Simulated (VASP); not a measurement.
# Be4NiGe (F-43m) in VASP: single point with PBEsol

Aim: the single point of Be4NiGe with PBEsol.

Everything below comes from runs of VASP 6.6.1. Logs are shortened: lines on timing, memory, paths and dates and some standing lists are left out, and cuts for length are marked.

**1. The cell of the first run**

It takes space group F-43m (No. 216, cubic). The conventional cell has a = 6.132 Å, b = 6.132 Å, c = 6.132 Å, α = 90.00°, β = 90.00°, γ = 90.00°. Be (site symmetry 3m) has 6 Be at 2.14 to 2.20 Å and 3 Ni at 2.54 Å and 3 Ge at 2.55 Å within 2.8 Å. Ni (site symmetry -43m) has 12 Be at 2.54 Å and 4 Ge at 2.66 Å within 3.4 Å. Ge (site symmetry -43m) has 12 Be at 2.55 Å and 4 Ni at 2.66 Å within 3.4 Å.

**2. Single point, PBEsol, collinear spin, ferromagnetic start**

The input, INCAR:

```
PREC = Accurate ; ENCUT = 600
EDIFF = 1E-6 ; ISMEAR = -1
SIGMA = 0.05 ; LREAL = False
LASPH = True ; NELM = 200
ALGO = Normal ; ISIF = 2
LWAVE = False ; LCHARG = False
ISPIN = 2 ; MAGMOM = 0 0 0 0 1 0
LORBIT = 11 ; LMAXMIX = 4
GGA = PS ; NBANDS = 29
GGA_COMPAT = False
```

The input, KPOINTS:

```
Automatic mesh
0
Gamma
  7 7 7
```

The input, POSCAR:

```
Be4NiGe
1.0
    4.3358490000      0.0000000000      0.0000000000
    2.1679245000      3.7549553810      0.0000000000
    2.1679245000      1.2516517937      3.5402058839
Be Ni Ge
4 1 1
Direct
    0.3767360000      0.3767360000      0.3767360000
    0.8697920000      0.3767360000      0.3767360000
    0.3767360000      0.3767360000      0.8697920000
    0.3767360000      0.8697920000      0.3767360000
    0.7500000000      0.7500000000      0.7500000000
    0.0000000000      0.0000000000      0.0000000000
```

Potentials or basis: VASP PAW PBE potentials, release 64 (Be, Ni, Ge_d).

Launch:

```console
$ cat potpaw_PBE.64/Be/POTCAR potpaw_PBE.64/Ni/POTCAR potpaw_PBE.64/Ge_d/POTCAR > POTCAR
$ mpirun -np 1 vasp_std > vasp.out
```

OUTCAR:

```text
PREC = Accurate
   ENCUT = 600
   EDIFF = 1E-6
   ISMEAR = -1
   LREAL = False
   LASPH = True
   NELM = 200
   ISIF = 2
   ISPIN = 2
   LORBIT = 11
   GGA = PS

 ion  position               nearest neighbor table
   1  0.377  0.377  0.377-   3 2.14   2 2.14   4 2.14   3 2.20   2 2.20   4 2.20   5 2.54   5 2.54
                             5 2.54   6 2.55   6 2.55   6 2.55
   2  0.870  0.377  0.377-   3 2.14   1 2.14   4 2.14   3 2.20   1 2.20   4 2.20   5 2.54   5 2.54
                             5 2.54   6 2.55   6 2.55   6 2.55
   3  0.377  0.377  0.870-   4 2.14   2 2.14   1 2.14   4 2.20   1 2.20   2 2.20   5 2.54   5 2.54
                             5 2.54   6 2.55   6 2.55   6 2.55
   4  0.377  0.870  0.377-   3 2.14   2 2.14   1 2.14   3 2.20   1 2.20   2 2.20   5 2.54   5 2.54
                             5 2.54   6 2.55   6 2.55   6 2.55
   5  0.750  0.750  0.750-   1 2.54   2 2.54   4 2.54   4 2.54   2 2.54   1 2.54   3 2.54   3 2.54
                             4 2.54   1 2.54   2 2.54   3 2.54   6 2.66   6 2.66   6 2.66   6 2.66
   6  0.000  0.000  0.000-   1 2.55   2 2.55   4 2.55   4 2.55   1 2.55   2 2.55   3 2.55   3 2.55
                             4 2.55   2 2.55   1 2.55   3 2.55   5 2.66   5 2.66   5 2.66   5 2.66

  LATTYP: Found a face centered cubic cell.
 ALAT       =     6.1318164602

  Lattice vectors:

 A1 = (   4.3358490000,   0.0000000000,   0.0000000000)
 A2 = (   2.1679245000,   3.7549553810,   0.0000000000)
 A3 = (   2.1679245000,   1.2516517937,   3.5402058839)

Analysis of symmetry for initial positions (statically):
=====================================================================
 Subroutine PRICEL returns:
 Original cell was already a primitive cell.

 Routine SETGRP: Setting up the symmetry group for a
 face centered cubic supercell.

 Subroutine GETGRP returns: Found 24 space group operations
 (whereof 24 operations were pure point group operations)
 out of a pool of 48 trial point group operations.

The static configuration has the point symmetry T_d .

Analysis of symmetry for dynamics (positions and initial velocities):
=====================================================================
 Subroutine PRICEL returns:
 Original cell was already a primitive cell.

 Routine SETGRP: Setting up the symmetry group for a
 face centered cubic supercell.

 Subroutine GETGRP returns: Found 24 space group operations
 (whereof 24 operations were pure point group operations)
 out of a pool of 48 trial point group operations.

The dynamic configuration has the point symmetry T_d .

Analysis of structural, dynamic, and magnetic symmetry:
=====================================================================
 Subroutine PRICEL returns:
 Original cell was already a primitive cell.

 Routine SETGRP: Setting up the symmetry group for a
 face centered cubic supercell.

 Subroutine GETGRP returns: Found 24 space group operations
 (whereof 24 operations were pure point group operations)
 out of a pool of 48 trial point group operations.

The overall configuration has the point symmetry T_d .

 Subroutine INISYM returns: Found 24 space group operations
 (whereof 24 operations are pure point group operations),
 and found     1 'primitive' translations

----------------------------------------------------------------------------------------

                                     Primitive cell

  volume of cell :      57.6378

  direct lattice vectors                    reciprocal lattice vectors
     4.335849000  0.000000000  0.000000000     0.230635338 -0.133157375 -0.094156482
     2.167924500  3.754955381  0.000000000     0.000000000  0.266314749 -0.094156482
     2.167924500  1.251651794  3.540205884     0.000000000  0.000000000  0.282469447

  length of vectors
     4.335849000  4.335849000  4.335849000     0.282469447  0.282469447  0.282469447

  position of ions in fractional coordinates (direct lattice)
     0.376736000  0.376736000  0.376736000
     0.869792000  0.376736000  0.376736000
     0.376736000  0.376736000  0.869792000
     0.376736000  0.869792000  0.376736000
     0.750000000  0.750000000  0.750000000
     0.000000000  0.000000000  0.000000000

  ion indices of the primitive-cell ions
   primitive index   ion index
                 1           1
                 2           2
[... 53 lines left out ...]
   k-points           NKPTS =     20   k-points in BZ     NKDIM =     20   number of bands    NBANDS=     29
   number of dos      NEDOS =    301   number of ions     NIONS =      6
   total plane-waves  NPLWV =  46656
   dimension x,y,z NGX =    36 NGY =   36 NGZ =   36
   dimension x,y,z NGXF=    72 NGYF=   72 NGZF=   72
   ions per type =               4   1   1
   NGX,Y,Z   is equivalent  to a cutoff of  13.80, 13.80, 13.80 a.u.
   NGXF,Y,Z  is equivalent  to a cutoff of  27.61, 27.61, 27.61 a.u.
 SYSTEM =  unknown system
   PREC   = accura    normal or accurate (medium, high low for compatibility)
   ISTART =      0    job   : 0-new  1-cont  2-samecut
   ICHARG =      2    charge: 1-file 2-atom 10-const
   ISPIN  =      2    spin polarized calculation?
   LNONCOLLINEAR =      F non collinear calculations
   LSORBIT =      F    spin-orbit coupling
   LASPH  =      T    aspherical Exc in radial PAW
   ENCUT  =  600.0 eV  44.10 Ry    6.64 a.u.   8.66  8.66  8.66*2*pi/ulx,y,z
   NELM   =    200;   NELMIN=  2; NELMDL= -5     # of ELM steps
   EDIFF  = 0.1E-05   stopping-criterion for ELM
   LREAL  =      F    real-space projection
   EDIFFG = 0.1E-04   stopping-criterion for IOM
   NSW    =      0    number of steps for IOM
   IBRION =     -1    ionic relax: 0-MD 1-quasi-New 2-CG
   NFREE  =      0    steps in history (QN), initial steepest desc. (CG)
   ISIF   =      2    stress and relaxation
   ISYM   =      2    0-nonsym 1-usesym 2-fastsym
   POTIM  = 0.5000    time-step for ionic-motion
   TEBEG  =    0.0;   TEEND  =   0.0 temperature during run
   PSTRESS=    0.0 pullay stress
   NELECT =      32.0000    total number of electrons
   NUPDOWN=      -1.0000    fix difference up-down
   EMIN   =  10.00;   EMAX   =-10.00  energy-range for DOS
   EFERMI =   0.00;   METHOD = LEGACY
   ISMEAR =    -1;   SIGMA  =   0.05  broadening in eV -4-tet -1-fermi 0-gaus
   EFERMI_NEDOS =   21; number of points for ismear=-14 and -15
   IALGO  =     38    algorithm
   IMIX   =      4    mixing-type and parameters
     AMIX     =   0.40;   BMIX     =  1.00
     AMIX_MAG =   1.60;   BMIX_MAG =  1.00
  volume/ion in A,a.u.               =       9.61        64.83
  Fermi-wavevector in a.u.,A,eV,Ry     =   1.345516  2.542657 24.632184  1.810414
  Thomas-Fermi vector in A             =   2.473423
   LORBIT       =     11    0 simple, 1 ext, 2 COOP (PROOUT), +10 PAW based schemes
   GGA     = PS    functional components
   LHFCALC =     F    Hartree Fock is set to
   AEXX    =    0.0000 exact exchange contribution
   IVDW    =     0    specifies the selected vdW correction
   LEPSILON=     F    determine dielectric tensor
   LRPA    =     F    only Hartree local field effects (RPA)
 spin polarized calculation
  energy-cutoff  :      600.00
  volume of cell :       57.64
 maximum number of plane-waves:      1944
   NGX = 17   NGY = 17   NGZ = 17

 number of electron      32.0000006 magnetization      -0.0001241

 number of electron      32.0000006 magnetization       0.0000407

 Free energy of the ion-electron system (eV)
  ---------------------------------------------------
  ext. energy  EPLUGINS =         0.00000000
  ---------------------------------------------------
  free energy    TOTEN  =       -27.35509204 eV

  energy without entropy =      -27.34628602  energy(sigma->0) =      -27.35068903

 E-fermi :   8.3096     XC(G=0): -11.6683

 val. band max:        8.2426398782   @ k =  -0.2857   0.1429   0.0000
 cond. band min:       8.3774154956   @ k =  -0.4286   0.1429   0.0000
 fundamental gap:      0.1347756174
 Fermi energy:         8.3095887302

 spin component 1

 k-point     1 :       0.0000    0.0000    0.0000
  band No.  band energies     occupation
      1     -16.8357      1.00000
      2     -16.8357      1.00000
      3     -16.8331      1.00000
      4     -16.8331      1.00000
      5     -16.8331      1.00000
      6      -4.5360      1.00000
[... 609 lines left out ...]
     27      19.0288      0.00000
     28      19.7123      0.00000
 Fermi energy:         8.3095887302

 spin component 2

 k-point     1 :       0.0000    0.0000    0.0000
  band No.  band energies     occupation
      1     -16.8357      1.00000
      2     -16.8357      1.00000
      3     -16.8331      1.00000
      4     -16.8331      1.00000
      5     -16.8331      1.00000
      6      -4.5360      1.00000
[... 609 lines left out ...]
     27      19.0288      0.00000
     28      19.7123      0.00000
 [bands above 28 left out]

------------------------ aborting loop because EDIFF is reached ----------------------------------------

  FORCE on cell =-STRESS in cart. coord.  units (eV):
  Direction    XX          YY          ZZ          XY          YZ          ZX
  --------------------------------------------------------------------------------------
  -------------------------------------------------------------------------------------
  Total       -1.4137686     -1.4137686     -1.4137686      0.0000000     -0.0000000      0.0000000
  in kB      -39.2989973    -39.2989973    -39.2989973      0.0000000     -0.0000000      0.0000000
  external PRESSURE =     -39.2989973 kB  Pullay stress =       0.0000000 kB

 VOLUME and BASIS-vectors are now :
 -----------------------------------------------------------------------------
  energy-cutoff  :      600.00
  volume of cell :       57.64
      direct lattice vectors                 reciprocal lattice vectors
     4.335849000  0.000000000  0.000000000     0.230635338 -0.133157375 -0.094156482
     2.167924500  3.754955381  0.000000000     0.000000000  0.266314749 -0.094156482
     2.167924500  1.251651794  3.540205884     0.000000000  0.000000000  0.282469447

 POSITION                                       TOTAL-FORCE (eV/Angst)
 -----------------------------------------------------------------------------------
      3.26694      1.88617      1.33372        -0.037633     -0.021727     -0.015364
      5.40476      1.88617      1.33372         0.037633     -0.021727     -0.015364
      4.33585      2.50330      3.07924         0.000000      0.000000      0.046091
      4.33585      3.73757      1.33372         0.000000      0.043455     -0.015364
      6.50377      3.75496      2.65515         0.000000      0.000000      0.000000
      0.00000      0.00000      0.00000         0.000000      0.000000      0.000000
 -----------------------------------------------------------------------------------
    total drift:                               -0.000001     -0.000000      0.000000

  FREE ENERGIE OF THE ION-ELECTRON SYSTEM (eV)
  ---------------------------------------------------
  free  energy   TOTEN  =       -27.3550920423 eV

  energy  without entropy=      -27.3462860246  energy(sigma->0) =      -27.35068903

 total charge

# of ion       s       p       d       tot
------------------------------------------
    1        0.412   0.726   0.000   1.138
    2        0.412   0.726   0.000   1.138
    3        0.412   0.726   0.000   1.138
    4        0.412   0.726   0.000   1.138
    5        0.412   0.500   8.403   9.315
    6        1.129   1.164  10.105  12.397
--------------------------------------------------
tot          3.190   4.567  18.507  26.264

 magnetization (x)

# of ion       s       p       d       tot
------------------------------------------
    1       -0.000  -0.000   0.000  -0.000
    2       -0.000  -0.000   0.000  -0.000
    3       -0.000  -0.000   0.000  -0.000
    4       -0.000  -0.000   0.000  -0.000
    5        0.000  -0.000   0.000   0.000
    6        0.000  -0.000  -0.000   0.000
--------------------------------------------------
tot         -0.000  -0.000   0.000   0.000
```

It took 2 min on 1 thread of Intel Xeon 8259CL, shared host; peak memory 0.28 GiB.

Results:

```yaml
Free_energy: -27.3551 eV
Pressure: -3.9 GPa
Largest_force: 0.046 eV/Å
Band_gap_on_the_k_mesh: zero (filled and empty bands overlap)
Net_moment: 0.00 μB per cell
Valence_electrons_inside_the_program's_atomic_spheres: Be 1.14; Ni 9.31; Ge 12.40
```

Forces on the atoms (eV/Å):
```
Be  -0.038 -0.022 -0.015
Be   0.038 -0.022 -0.015
Be   0.000  0.000  0.046
Be   0.000  0.043 -0.015
Ni   0.000  0.000  0.000
Ge   0.000  0.000  0.000
```

Caveat: the cell stands under tension; the moments typed at the start vanished in this run; the PAW data sets were made with another functional, which shifts forces and pressure a little.

The gap in the log of VASP goes by the Fermi energy; the results here count the filled bands.